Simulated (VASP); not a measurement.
AlCo:

```xyz
2
Lattice="2.8194 0.0000 0.0000 0.0000 2.8194 0.0000 0.0000 0.0000 2.8194" Properties=species:S:1:pos:R:3 pbc="T T T"
Al    0.0000    0.0000    0.0000
Co    1.4097    1.4097    1.4097
```

* Program: VASP 6.6.1
* Task: relaxation of cell and atoms
* Functional: PBE
* Potentials or basis: VASP PAW PBE potentials, release 64 (Al, Co)
* Cutoff: 600 eV
* k mesh: 6 × 6 × 6
* Occupations: gaussian, width 0.1 eV
* Spin: no spin polarisation

At the start: pressure 6.8 GPa; volume 11.21 Å³/atom.

Problem. How do energy, volume and symmetry change on relaxing?

Solution. Over 3 steps the energy falls by 8.3 meV/atom and the volume is 11.61 Å³/atom (+3.6 %); space group Pm-3m (No. 221, to 0.1 Å) before and after.

The path:
```
step  energy change (eV)  largest force (eV/Å)  pressure (GPa)  volume (Å³)
   1              0.0000                0.0000            6.82        22.41
   2             -0.0028                0.0000           -5.48        23.99
   3             -0.0165                0.0000           -0.01        23.22
```

Final structure:
```
CELL_PARAMETERS angstrom
2.85285 0.00000 0.00000
0.00000 2.85285 0.00000
0.00000 0.00000 2.85285
ATOMIC_POSITIONS crystal
Al 0.00000 0.00000 0.00000
Co 0.50000 0.50000 0.50000
```

Caveat: the k points lie up to 0.37 Å⁻¹ apart in the final cell, too coarse for converged energies and pressures of a metal; the run has no spin polarisation.

The PBE cell relaxation behind this (2 atoms in its input) took 16 s of wall time on one MPI rank of Intel Xeon 8481C. Launch command: `mpirun -np 1 vasp_std > vasp.out`. The host was shared, so the time is rough.
